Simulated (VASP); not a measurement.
# HgTe (F-43m) in VASP: a series of runs

The runs below take HgTe through single point, relaxation of cell and atoms, with PBE0, PBE-based screened hybrid with 25 % exact exchange.

All numbers are computed with VASP 6.6.1; they aren't measurements. Logs are shortened: lines on timing, memory, paths and dates and some standing lists are left out, and cuts for length are marked.

## 1. The cell of the first run

Symmetry: F-43m, No. 216, cubic system. The conventional cell has a = 6.555 Å, b = 6.555 Å, c = 6.555 Å, α = 90.00°, β = 90.00°, γ = 90.00°. Hg (site symmetry -43m) has 4 Te at 2.84 Å within 3.7 Å. Te (site symmetry -43m) has 4 Hg at 2.84 Å within 3.7 Å.

## 2. Single point, PBE0

Input file POSCAR:

```
HgTe
1.0
    0.0000000000      3.2775454177      3.2775454177
    3.2775454177      0.0000000000      3.2775454177
    3.2775454177      3.2775454177      0.0000000000
Hg Te
1 1
Direct
    0.0000000000      0.0000000000      0.0000000000
    0.7500000000      0.7500000000      0.7500000000
```

Input file INCAR.step1:

```
PREC = Accurate ; ENCUT = 520
EDIFF = 1E-5 ; ISMEAR = -1
SIGMA = 0.05 ; LREAL = False
LASPH = True ; NELM = 80
ALGO = Normal ; ISIF = 2
LWAVE = True ; LCHARG = False
NBANDS = 16 ; GGA = PE
```

Input file INCAR.step2:

```
PREC = Accurate ; ENCUT = 520
EDIFF = 1E-6 ; ISMEAR = -1
SIGMA = 0.05 ; LREAL = False
LASPH = True ; NELM = 80
ALGO = Normal ; ISIF = 2
LWAVE = False ; LCHARG = False
GGA = PE ; LHFCALC = True
AEXX = 0.25 ; PRECFOCK = Normal
NBANDS = 16 ; ISTART = 1
```

Input file KPOINTS:

```
regular mesh
0
Gamma
  4 4 4
```

Potentials or basis: VASP PAW PBE potentials, release 64 (Hg, Te).

On the command line:

```console
> cat potpaw_PBE.64/Hg/POTCAR potpaw_PBE.64/Te/POTCAR > POTCAR
> cp INCAR.step1 INCAR
> mpirun -np 1 vasp_std > vasp.out
> cp INCAR.step2 INCAR
> mpirun -np 1 vasp_std > vasp.out
```

OUTCAR:

```text
PREC = Accurate
   ENCUT = 520
   EDIFF = 1E-6
   ISMEAR = -1
   LREAL = False
   LASPH = True
   NELM = 80
   ISIF = 2
   GGA = PE
   LHFCALC = True
   AEXX = 0.25
   PRECFOCK = Normal
   ISTART = 1

 ion  position               nearest neighbor table
   1  0.000  0.000  0.000-   2 2.84   2 2.84   2 2.84   2 2.84
   2  0.750  0.750  0.750-   1 2.84   1 2.84   1 2.84   1 2.84

  LATTYP: Found a face centered cubic cell.
 ALAT       =     6.5550908354

  Lattice vectors:

 A1 = (   0.0000000000,   3.2775454177,   3.2775454177)
 A2 = (   3.2775454177,   0.0000000000,   3.2775454177)
 A3 = (   3.2775454177,   3.2775454177,   0.0000000000)

Analysis of symmetry for initial positions (statically):
=====================================================================
 Subroutine PRICEL returns:
 Original cell was already a primitive cell.

 Routine SETGRP: Setting up the symmetry group for a
 face centered cubic supercell.

 Subroutine GETGRP returns: Found 24 space group operations
 (whereof 24 operations were pure point group operations)
 out of a pool of 48 trial point group operations.

The static configuration has the point symmetry T_d .

Analysis of symmetry for dynamics (positions and initial velocities):
=====================================================================
 Subroutine PRICEL returns:
 Original cell was already a primitive cell.

 Routine SETGRP: Setting up the symmetry group for a
 face centered cubic supercell.

 Subroutine GETGRP returns: Found 24 space group operations
 (whereof 24 operations were pure point group operations)
 out of a pool of 48 trial point group operations.

The dynamic configuration has the point symmetry T_d .

 Subroutine INISYM returns: Found 24 space group operations
 (whereof 24 operations are pure point group operations),
 and found     1 'primitive' translations

----------------------------------------------------------------------------------------

                                     Primitive cell

  volume of cell :      70.4168

  direct lattice vectors                    reciprocal lattice vectors
     0.000000000  3.277545418  3.277545418    -0.152553187  0.152553187  0.152553187
     3.277545418  0.000000000  3.277545418     0.152553187 -0.152553187  0.152553187
     3.277545418  3.277545418  0.000000000     0.152553187  0.152553187 -0.152553187

  length of vectors
     4.635149181  4.635149181  4.635149181     0.264229871  0.264229871  0.264229871

  position of ions in fractional coordinates (direct lattice)
     0.000000000  0.000000000  0.000000000
     0.750000000  0.750000000  0.750000000

  ion indices of the primitive-cell ions
   primitive index   ion index
                 1           1
                 2           2

----------------------------------------------------------------------------------------

 KPOINTS: regular mesh

Automatic generation of k-mesh.
 Grid dimensions read from file:
 generate k-points for:    4    4    4

 Generating k-lattice:

  Cartesian coordinates                     Fractional coordinates (reciprocal lattice)
    -0.038138297  0.038138297  0.038138297     0.250000000  0.000000000  0.000000000
     0.038138297 -0.038138297  0.038138297     0.000000000  0.250000000  0.000000000
     0.038138297  0.038138297 -0.038138297     0.000000000  0.000000000  0.250000000

  Length of vectors
     0.066057468  0.066057468  0.066057468

  Shift w.r.t. Gamma in fractional coordinates (k-lattice)
     0.000000000  0.000000000  0.000000000

 Subroutine IBZKPT returns following result:
 ===========================================

 Found      8 irreducible k-points:

 Following reciprocal coordinates:
            Coordinates               Weight
  0.000000  0.000000  0.000000      1.000000
  0.250000  0.000000  0.000000      8.000000
  0.500000  0.000000  0.000000      4.000000
  0.250000  0.250000  0.000000      6.000000
  0.500000  0.250000  0.000000     24.000000
 -0.250000  0.250000  0.000000     12.000000
  0.500000  0.500000  0.000000      3.000000
 -0.250000  0.500000  0.250000      6.000000
   k-points           NKPTS =      8   k-points in BZ     NKDIM =     64   number of bands    NBANDS=     16
   number of dos      NEDOS =    301   number of ions     NIONS =      2
   total plane-waves  NPLWV =  46656
   dimension x,y,z NGX =    36 NGY =   36 NGZ =   36
   dimension x,y,z NGXF=    72 NGYF=   72 NGZF=   72
   ions per type =               1   1
   NGX,Y,Z   is equivalent  to a cutoff of  12.91, 12.91, 12.91 a.u.
   NGXF,Y,Z  is equivalent  to a cutoff of  25.82, 25.82, 25.82 a.u.
 SYSTEM =  unknown system
   PREC   = accura    normal or accurate (medium, high low for compatibility)
   ISTART =      1    job   : 0-new  1-cont  2-samecut
   ICHARG =      0    charge: 1-file 2-atom 10-const
   ISPIN  =      1    spin polarized calculation?
   LNONCOLLINEAR =      F non collinear calculations
   LSORBIT =      F    spin-orbit coupling
   LASPH  =      T    aspherical Exc in radial PAW
   ENCUT  =  520.0 eV  38.22 Ry    6.18 a.u.   8.62  8.62  8.62*2*pi/ulx,y,z
   NELM   =     80;   NELMIN=  2; NELMDL=  0     # of ELM steps
   EDIFF  = 0.1E-05   stopping-criterion for ELM
   LREAL  =      F    real-space projection
   EDIFFG = 0.1E-04   stopping-criterion for IOM
   NSW    =      0    number of steps for IOM
   IBRION =     -1    ionic relax: 0-MD 1-quasi-New 2-CG
   NFREE  =      0    steps in history (QN), initial steepest desc. (CG)
   ISIF   =      2    stress and relaxation
   ISYM   =      3    0-nonsym 1-usesym 2-fastsym
   POTIM  = 0.5000    time-step for ionic-motion
   TEBEG  =    0.0;   TEEND  =   0.0 temperature during run
   PSTRESS=    0.0 pullay stress
   NELECT =      18.0000    total number of electrons
   NUPDOWN=      -1.0000    fix difference up-down
   EMIN   =  10.00;   EMAX   =-10.00  energy-range for DOS
   EFERMI =   0.00;   METHOD = LEGACY
   ISMEAR =    -1;   SIGMA  =   0.05  broadening in eV -4-tet -1-fermi 0-gaus
   EFERMI_NEDOS =   21; number of points for ismear=-14 and -15
   IALGO  =     38    algorithm
   IMIX   =      1    mixing-type and parameters
     AMIX     =   0.40;   BMIX     =  1.00
     AMIX_MAG =   1.60;   BMIX_MAG =  1.00
  volume/ion in A,a.u.               =      35.21       237.60
  Fermi-wavevector in a.u.,A,eV,Ry     =   1.038979  1.963386 14.687193  1.079478
  Thomas-Fermi vector in A             =   2.173489
   LORBIT       =      0    0 simple, 1 ext, 2 COOP (PROOUT), +10 PAW based schemes
   GGA     = PE    functional components
   LHFCALC =     T    Hartree Fock is set to
   PRECFOCK=normal    Normal, Fast or Accurate (Low or Medium for compatibility)
   ENCUT4O =  -1.0   cutoff for four orbital integrals eV
   NKREDX  =     1    reduce k-point grid by
   NKREDY  =     1    reduce k-point grid by
   NKREDZ  =     1    reduce k-point grid by
   AEXX    =    0.2500 exact exchange contribution
   HFSCREEN=    0.0000 screening length (either q_TF or 0.3 A-1)
   HFSCREENC=   0.0000 screening length for correlation (either q_TF or 0.3 A-1)
   ENCUTFOCK=  -1.0 apply spherical cutoff to Coloumb kernel
   IVDW    =     0    specifies the selected vdW correction
   LEPSILON=     F    determine dielectric tensor
   LRPA    =     F    only Hartree local field effects (RPA)
 non-spin polarized calculation
  energy-cutoff  :      520.00
  volume of cell :       70.42
 maximum number of plane-waves:      1924
 NGX is ok and might be reduce to    36

 number of electron      18.0000002 magnetization

 Free energy of the ion-electron system (eV)
  ---------------------------------------------------
  ext. energy  EPLUGINS =         0.00000000
  ---------------------------------------------------
  free energy    TOTEN  =        -5.22135412 eV

  energy without entropy =       -5.22129009  energy(sigma->0) =       -5.22132211

 E-fermi :   2.1836     XC(G=0):  -6.7634

 val. band max:        1.8571467707   @ k =   0.0000   0.0000   0.0000
 cond. band min:       2.4772139506   @ k =   0.0000   0.0000   0.0000
 fundamental gap:      0.6200671799
 Fermi energy:         2.1836041427

 k-point     1 :       0.0000    0.0000    0.0000
  band No.  band energies     occupation
      1     -10.9171      2.00000
      2      -6.4253      2.00000
      3      -6.4212      2.00000
      4      -6.4205      2.00000
      5      -5.9367      2.00000
      6      -5.9361      2.00000
      7       1.7333      1.99975
      8       1.8485      1.99755
      9       1.8571      1.99708
     10       2.4772      0.00562
     11       7.6353      0.00000
     12       7.6358      0.00000
     13       7.6381      0.00000
     14       9.9550      0.00000
     15      13.0192      0.00000
     16      13.0198      0.00000

 k-point     2 :       0.2500    0.0000    0.0000
  band No.  band energies     occupation
      1     -10.6422      2.00000
      2      -6.3590      2.00000
      3      -6.3565      2.00000
      4      -6.2268      2.00000
      5      -5.9379      2.00000
      6      -5.9374      2.00000
      7      -1.6229      2.00000
      8       1.3124      2.00000
      9       1.3385      2.00000
     10       4.0210      0.00000
     11       8.2390      0.00000
     12       8.2848      0.00000
     13       8.2869      0.00000
     14      11.2825      0.00000
     15      11.9546      0.00000
     16      11.9563      0.00000

 k-point     3 :       0.5000    0.0000    0.0000
  band No.  band energies     occupation
      1     -10.3450      2.00000
      2      -6.3079      2.00000
      3      -6.3060      2.00000
      4      -5.9204      2.00000
      5      -5.9191      2.00000
      6      -5.6012      2.00000
      7      -3.8095      2.00000
      8       0.8581      2.00000
      9       0.8651      2.00000
     10       3.9093      0.00000
     11       8.4385      0.00000
     12       8.4413      0.00000
     13      10.2686      0.00000
     14      11.3713      0.00000
     15      13.6036      0.00000
     16      13.6059      0.00000

 k-point     4 :       0.2500    0.2500    0.0000
  band No.  band energies     occupation
      1     -10.5490      2.00000
      2      -6.2953      2.00000
      3      -6.2823      2.00000
      4      -6.2798      2.00000
      5      -5.9519      2.00000
      6      -5.9098      2.00000
      7      -1.6514      2.00000
      8       0.5359      2.00000
      9       0.5558      2.00000
     10       5.1870      0.00000
     11       6.2441      0.00000
     12       9.6423      0.00000
     13       9.6487      0.00000
     14      10.1152      0.00000
     15      13.3643      0.00000
     16      13.5821      0.00000

 k-point     5 :       0.5000    0.2500    0.0000
  band No.  band energies     occupation
      1     -10.2505      2.00000
      2      -6.2565      2.00000
      3      -6.2087      2.00000
      4      -6.0319      2.00000
      5      -5.9081      2.00000
      6      -5.5881      2.00000
      7      -3.4793      2.00000
      8      -0.5989      2.00000
      9       0.1552      2.00000
     10       5.4528      0.00000
     11       7.3889      0.00000
     12       9.3873      0.00000
     13      10.0091      0.00000
     14      12.2635      0.00000
     15      13.8490      0.00000
     16      14.1505      0.00000

 k-point     6 :      -0.2500    0.2500    0.0000
  band No.  band energies     occupation
      1     -10.3504      2.00000
      2      -6.2766      2.00000
      3      -6.2724      2.00000
      4      -5.9771      2.00000
      5      -5.9523      2.00000
      6      -5.7875      2.00000
      7      -2.9669      2.00000
      8      -0.6496      2.00000
      9       0.8441      2.00000
     10       5.3854      0.00000
     11       8.1945      0.00000
     12       8.8031      0.00000
     13       9.0358      0.00000
     14      11.5474      0.00000
     15      12.8845      0.00000
     16      14.0895      0.00000

 k-point     7 :       0.5000    0.5000    0.0000
  band No.  band energies     occupation
      1     -10.1489      2.00000
      2      -6.1969      2.00000
      3      -6.1152      2.00000
      4      -6.1125      2.00000
      5      -5.8827      2.00000
      6      -5.4539      2.00000
      7      -3.8122      2.00000
      8      -0.4472      2.00000
      9      -0.4414      2.00000
     10       5.1720      0.00000
     11       5.7331      0.00000
     12      11.6715      0.00000
     13      12.4464      0.00000
     14      12.4493      0.00000
     15      13.8813      0.00000
     16      14.9459      0.00000

 k-point     8 :      -0.2500    0.5000    0.2500
  band No.  band energies     occupation
      1     -10.1510      2.00000
      2      -6.2028      2.00000
      3      -6.1796      2.00000
      4      -5.9864      2.00000
      5      -5.9554      2.00000
      6      -5.3131      2.00000
      7      -3.8355      2.00000
      8      -0.7999      2.00000
      9      -0.7650      2.00000
     10       6.4842      0.00000
     11       7.9384      0.00000
     12       8.6593      0.00000
     13       9.5467      0.00000
     14      13.0522      0.00000
     15      14.5719      0.00000
     16      14.6420      0.00000

------------------------ aborting loop because EDIFF is reached ----------------------------------------

  FORCE on cell =-STRESS in cart. coord.  units (eV):
  Direction    XX          YY          ZZ          XY          YZ          ZX
  --------------------------------------------------------------------------------------
  -------------------------------------------------------------------------------------
  Total        0.1552813      0.1552813      0.1552813      0.0000000      0.0000000     -0.0000000
  in kB        3.5330809      3.5330809      3.5330809      0.0000000      0.0000000     -0.0000000
  external PRESSURE =       3.5330809 kB  Pullay stress =       0.0000000 kB

 VOLUME and BASIS-vectors are now :
 -----------------------------------------------------------------------------
  energy-cutoff  :      520.00
  volume of cell :       70.42
      direct lattice vectors                 reciprocal lattice vectors
     0.000000000  3.277545418  3.277545418    -0.152553187  0.152553187  0.152553187
     3.277545418  0.000000000  3.277545418     0.152553187 -0.152553187  0.152553187
     3.277545418  3.277545418  0.000000000     0.152553187  0.152553187 -0.152553187

 POSITION                                       TOTAL-FORCE (eV/Angst)
 -----------------------------------------------------------------------------------
      0.00000      0.00000      0.00000         0.000000     -0.000000     -0.000000
      4.91632      4.91632      4.91632        -0.000000      0.000000      0.000000
 -----------------------------------------------------------------------------------
    total drift:                               -0.021070     -0.036213     -0.025271

  FREE ENERGIE OF THE ION-ELECTRON SYSTEM (eV)
  ---------------------------------------------------
  free  energy   TOTEN  =        -5.2213541215 eV

  energy  without entropy=       -5.2212900942  energy(sigma->0) =       -5.22132211
```

Run time: 71 min. Hardware: 1 thread of Intel Xeon Platinum 8259CL at 2.50GHz (Skylake/Cascade Lake), shared host; peak memory 0.22 GiB.

What came out:

| Item | Value |
| --- | --- |
| Free energy | -5.2214 eV |
| Pressure | 0.4 GPa |
| Band gap on the k mesh | 0.62 eV |

Caveat: the PAW data sets were made with another functional, which shifts forces and pressure a little; spin-orbit coupling is left out, which moves the levels of the heavy elements.

[end of part 1 of 2]

The gap in the log of VASP goes by the Fermi energy; the results here count the filled bands.